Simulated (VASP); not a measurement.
# InP (F-43m) in VASP: further runs

InP is run at these levels: PBE; tasks: elastic constants.

Program: VASP 6.6.1. These are calculated values, not measurements. Logs are shortened: lines on timing, memory, paths and dates and some standing lists are left out, and cuts for length are marked.

## Step 1: The cell of the first run

It takes space group F-43m (No. 216, cubic). Conventional cell: a = 5.754 Å, b = 5.754 Å, c = 5.754 Å, α = 90.00°, β = 90.00°, γ = 90.00°. Within 3.3 Å of In (site symmetry -43m) lie 4 P at 2.49 Å. Within 3.3 Å of P (site symmetry -43m) lie 4 In at 2.49 Å.

## Step 2: Elastic constants, PBE

File INCAR:

```
SYSTEM = InP
PREC = Accurate
ENCUT = 600
EDIFF = 1E-8
ISMEAR = 0
SIGMA = 0.01
LREAL = .False.
LASPH = .True.
NELM = 80
ALGO = Normal
ISIF = 3
LWAVE = .False.
LCHARG = .False.
GGA = PE
IBRION = 6
NFREE = 2
POTIM = 0.015
NSW = 1
```

File KPOINTS:

```
regular mesh
0
Gamma
  10 10 10
  0 0 0
```

File POSCAR:

```
InP
1.0
    0.0000000000      2.8771249757      2.8771249757
    2.8771249757      0.0000000000      2.8771249757
    2.8771249757      2.8771249757      0.0000000000
In P
1 1
Direct
    0.0000000000      0.0000000000      0.0000000000
    0.7500000000      0.7500000000      0.7500000000
```

Potentials or basis: VASP PAW PBE potentials, release 64 (In_d, P).

Started as:

```console
cat potpaw_PBE.64/In_d/POTCAR potpaw_PBE.64/P/POTCAR > POTCAR
mpirun -np 1 vasp_std > vasp.out
```

OUTCAR:

```text
SYSTEM = InP
   PREC = Accurate
   ENCUT = 600
   EDIFF = 1E-8
   ISMEAR = 0
   LREAL = .False.
   LASPH = .True.
   NELM = 80
   ISIF = 3
   GGA = PE
   IBRION = 6
   NFREE = 2
   POTIM = 0.015
   NSW = 1

 ion  position               nearest neighbor table
   1  0.000  0.000  0.000-   2 2.49   2 2.49   2 2.49   2 2.49
   2  0.750  0.750  0.750-   1 2.49   1 2.49   1 2.49   1 2.49

  LATTYP: Found a face centered cubic cell.
 ALAT       =     5.7542499514

  Lattice vectors:

 A1 = (   0.0000000000,   2.8771249757,   2.8771249757)
 A2 = (   2.8771249757,   0.0000000000,   2.8771249757)
 A3 = (   2.8771249757,   2.8771249757,   0.0000000000)

Analysis of symmetry for initial positions (statically):
=====================================================================
 Subroutine PRICEL returns:
 Original cell was already a primitive cell.

 Routine SETGRP: Setting up the symmetry group for a
 face centered cubic supercell.

 Subroutine GETGRP returns: Found 24 space group operations
 (whereof 24 operations were pure point group operations)
 out of a pool of 48 trial point group operations.

The static configuration has the point symmetry T_d .

Analysis of symmetry for dynamics (positions and initial velocities):
=====================================================================
 Subroutine PRICEL returns:
 Original cell was already a primitive cell.

 Routine SETGRP: Setting up the symmetry group for a
 face centered cubic supercell.

 Subroutine GETGRP returns: Found 24 space group operations
 (whereof 24 operations were pure point group operations)
 out of a pool of 48 trial point group operations.

The dynamic configuration has the point symmetry T_d .

 Subroutine INISYM returns: Found 24 space group operations
 (whereof 24 operations are pure point group operations),
 and found     1 'primitive' translations
[... 354 lines left out ...]
      9       5.8394      2.00000
     10       6.8243      0.00000
     11       9.8810      0.00000
     12       9.8967      0.00000
     13       9.9142      0.00000
[... 354 lines left out ...]
  band No.  band energies     occupation
      1      -8.6779      2.00000
      2      -8.4060      2.00000
      3      -8.4011      2.00000
      4      -8.3596      2.00000
      5      -8.2828      2.00000
      6      -4.2698      2.00000
      7       0.9505      2.00000
      8       3.4287      2.00000
      9       3.7304      2.00000
     10       8.0092      0.00000
     11       8.9042      0.00000
     12      12.8515      0.00000
     13      13.4828      0.00000

 [... further k-points ...]
[... 5 lines left out ...]
  --------------------------------------------------------------------------------------
  -------------------------------------------------------------------------------------
  Total        2.3617664      2.3652022      2.3652022      0.0000000     -0.1669248      0.0000000
  in kB       79.4403856     79.5559536     79.5559536      0.0000000     -5.6146819      0.0000000
  external PRESSURE =      79.5174309 kB  Pullay stress =       0.0000000 kB
[... 17 lines left out ...]
  FREE ENERGIE OF THE ION-ELECTRON SYSTEM (eV)
  ---------------------------------------------------
  free  energy   TOTEN  =        -8.2882837377 eV

  energy  without entropy=       -8.2882837377  energy(sigma->0) =       -8.28828374

 INTERNAL STRAIN TENSORS FROM STRAINED CELLS
 ============================================

 INTERNAL STRAIN TENSOR FOR ION    1 for displacements in x,y,z  (eV/Angst):
          X           Y           Z          XY          YZ          ZX
  --------------------------------------------------------------------------------
  x     0.00000    -0.00000    -0.00000     0.00000   -11.13279     0.00000
  y     0.00000     0.00000    -0.00000    -0.00000     0.00000   -11.13417
  z     0.00000    -0.00000     0.00000   -11.13379     0.00000     0.00000

 INTERNAL STRAIN TENSORS FROM DISPLACED ATOMS
 ============================================

 INTERNAL STRAIN TENSOR FOR ION    1 for displacements in x,y,z  (eV/Angst):
          X           Y           Z          XY          YZ          ZX
  --------------------------------------------------------------------------------
  x     0.00000     0.00000     0.00000     0.00000   -11.13496     0.00000
  y     0.00000     0.00000     0.00000     0.00000     0.00000   -11.13496
  z     0.00000     0.00000     0.00000   -11.13496     0.00000     0.00000

 INTERNAL STRAIN TENSOR FOR ION    2 for displacements in x,y,z  (eV/Angst):
          X           Y           Z          XY          YZ          ZX
  --------------------------------------------------------------------------------
  x     0.00000    -0.00000    -0.00000     0.00000    11.13207     0.00000
  y     0.00000    -0.00000     0.00000     0.00000     0.00000    11.13207
  z    -0.00000    -0.00000     0.00000    11.13207     0.00000     0.00000

 Eigenvectors and eigenvalues of the dynamical matrix
 ----------------------------------------------------

   1 f  =    9.716475 THz    61.050410 2PiTHz  324.106705 cm-1    40.184092 meV
             X         Y         Z           dx          dy          dz
      0.000000  0.000000  0.000000     0.000000    0.461088    0.000000
      4.315687  4.315687  4.315687     0.000000   -0.887354    0.000000
[... 21 lines left out ...]
   6 f/i=    0.001802 THz     0.011324 2PiTHz    0.060117 cm-1     0.007454 meV
             X         Y         Z           dx          dy          dz
      0.000000  0.000000  0.000000     0.000000    0.000000    0.887354
      4.315687  4.315687  4.315687     0.000000    0.000000    0.461088

--------------------------------------------------------------------------------------------------------

 ELASTIC MODULI CONTR FROM IONIC RELAXATION (kBar)
 Direction    XX          YY          ZZ          XY          YZ          ZX
 --------------------------------------------------------------------------------
 XX          -0.0000      0.0000      0.0000      0.0000     -0.0000     -0.0000
 YY           0.0000     -0.0000      0.0000      0.0000      0.0000      0.0000
 ZZ           0.0000      0.0000     -0.0000     -0.0000      0.0000     -0.0000
 XY           0.0000      0.0000     -0.0000   -442.3484      0.0000      0.0000
 YZ          -0.0000      0.0000      0.0000      0.0000   -442.3484     -0.0000
 ZX          -0.0000      0.0000     -0.0000      0.0000     -0.0000   -442.3484
 --------------------------------------------------------------------------------

 TOTAL ELASTIC MODULI (kBar)
 Direction    XX          YY          ZZ          XY          YZ          ZX
 --------------------------------------------------------------------------------
 XX        1109.1013    738.4185    738.4185      0.0000     -0.0000     -0.0000
 YY         738.4185   1109.1013    738.4185      0.0000      0.0000      0.0000
 ZZ         738.4185    738.4185   1109.1013     -0.0000      0.0000     -0.0000
 XY           0.0000      0.0000     -0.0000    426.9318      0.0000      0.0000
 YZ          -0.0000      0.0000      0.0000      0.0000    426.9318     -0.0000
 ZX          -0.0000      0.0000     -0.0000      0.0000     -0.0000    426.9318
 --------------------------------------------------------------------------------
```

OSZICAR:

```text
N       E                     dE             d eps       ncg     rms          rms(c)
DAV:   1     0.119748525597E+03    0.11975E+03   -0.94621E+03  1227   0.172E+03
[... 217 lines left out ...]
DAV:   3    -0.828829122295E+01    0.95801E-04   -0.42428E-04  5036   0.209E-01    0.377E-02
DAV:   4    -0.828828314898E+01    0.80740E-05   -0.11465E-04  5594   0.106E-01    0.144E-02
DAV:   5    -0.828828376474E+01   -0.61576E-06   -0.22926E-05  4779   0.380E-02    0.102E-02
DAV:   6    -0.828828379810E+01   -0.33363E-07   -0.18317E-06  4984   0.148E-02    0.520E-03
DAV:   7    -0.828828376479E+01    0.33314E-07   -0.33536E-07  5036   0.580E-03    0.209E-03
DAV:   8    -0.828828373470E+01    0.30091E-07   -0.15292E-07  5453   0.280E-03    0.730E-04
DAV:   9    -0.828828373773E+01   -0.30359E-08   -0.28289E-08  4131   0.119E-03
  17 F= -.82882837E+01 E0= -.82882837E+01  d E =-.517957E-67
```

Run time: 41 min. Hardware: 1 thread of Oxide Virtual Turin-like, shared host; peak memory 0.46 GiB.

Results:

- Elastic constants C11, C12, C44: 119, 82, 43 GPa
- Voigt bulk modulus: 94 GPa
- Highest phonon frequency at Γ, LO-TO splitting left out: 324 cm⁻¹

Phonon frequencies in cm⁻¹ (negative: imaginary):
```tsv
q point	frequencies
(0.000, 0.000, 0.000)	0 0 0 324 324 324
```

Elastic tensor in Voigt notation (GPa, in the Cartesian axes of the cell as first typed):
```
119  82  82   0   0   0
 82 119  82   0   0   0
 82  82 119   0   0   0
  0   0   0  43   0   0
  0   0   0   0  43   0
  0   0   0   0   0  43
```

Clamped-ion elastic tensor (GPa):
```
119  82  82   0   0   0
 82 119  82   0   0   0
 82  82 119   0   0   0
  0   0   0  87   0   0
  0   0   0   0  87   0
  0   0   0   0   0  87
```

Pressure term: the cell is under a pressure of 7.9 GPa, the mean of the first three numbers on the first "in kB" line of OUTCAR. That line isn't among those quoted here. With IBRION = 6, VASP's tables follow a convention in which the nine constants of the upper-left block (C11, C12, …, C33) lack the cell's pressure, while stability, moduli and sound speeds follow from the slopes of stress against strain, which include it. So 7.9 GPa was added to those nine, and the others, such as C44, are unchanged. That makes C11 119 GPa in place of 111, and the Voigt bulk modulus 94 GPa in place of 86. The table in the OUTCAR excerpt is as VASP printed it.

Caveat: the cell is under stress, which shifts elastic constants; spin-orbit coupling is left out, which moves the levels of the heavy elements.

## Step 3: Elastic constants, PBE

This run uses another cell than the first one, of 25.28 Å³/atom.

File INCAR:

```
SYSTEM = InP
PREC     = Accurate       ! precision mode
ENCUT    = 600            ! plane-wave cutoff, eV
EDIFF    = 1E-8           ! SCF threshold, eV
ISMEAR   = 0              ! smearing method
SIGMA    = 0.01           ! smearing width, eV
LREAL    = .FALSE.        ! projectors in reciprocal space
LASPH    = .TRUE.         ! aspherical terms in the spheres
NELM     = 80             ! most SCF steps
ALGO     = Normal         ! electronic algorithm
ISIF     = 3              ! what is computed and relaxed
LWAVE    = .FALSE.        ! write WAVECAR
LCHARG   = .FALSE.        ! write CHGCAR
GGA      = PE             ! functional
NBANDS   = 16             ! bands
IBRION   = 6              ! ionic algorithm
NFREE    = 2            
POTIM    = 0.015          ! step
NSW      = 1              ! ionic steps
```

File KPOINTS:

```
regular mesh
0
G
  10 10 10
  0 0 0
```

File POSCAR:

```
InP
1.0
    0.0000000000      2.9350676883      2.9350676883
    2.9350676883      0.0000000000      2.9350676883
    2.9350676883      2.9350676883      0.0000000000
In P
1 1
Direct
    0.0000000000      0.0000000000      0.0000000000
    0.7500000000      0.7500000000      0.7500000000
```

Potentials or basis: VASP PAW PBE potentials, release 64 (In_d, P).

Started as:

```console
cat potpaw_PBE.64/In_d/POTCAR potpaw_PBE.64/P/POTCAR > POTCAR
mpirun -np 1 vasp_std > vasp.out
```

Wall time 49 min (1 thread of Oxide Virtual Turin-like, shared host); peak memory 0.53 GiB.

Results (log left out):

```yaml
Elastic_constants_C11_C12_C44: 100, 60, 43 GPa
Voigt_bulk_modulus: 73 GPa
Highest_phonon_frequency_at_Γ_LO-TO_splitting_left_out: 300 cm⁻¹
```

Phonon frequencies in cm⁻¹ (negative: imaginary):
| q point | frequencies |
| --- | --- |
| (0.000, 0.000, 0.000) | 0 0 0 300 300 300 |

Elastic tensor in Voigt notation (GPa, in the Cartesian axes of the cell as first typed):
```
100  60  60   0   0   0
 60 100  60   0   0   0
 60  60 100   0   0   0
  0   0   0  43   0   0
  0   0   0   0  43   0
  0   0   0   0   0  43
```

Clamped-ion elastic tensor (GPa):
```
100  60  60   0   0   0
 60 100  60   0   0   0
 60  60 100   0   0   0
  0   0   0  71   0   0
  0   0   0   0  71   0
  0   0   0   0   0  71
```

Pressure term: here the cell is under a pressure of 3.0 GPa, so 3.0 GPa was added to the nine constants of the upper-left block (C11, C12, …, C33). That makes C11 100 GPa in place of 97, and the Voigt bulk modulus 73 GPa in place of 70.

Caveat: the cell is under stress, which shifts elastic constants; spin-orbit coupling is left out, which moves the levels of the heavy elements.
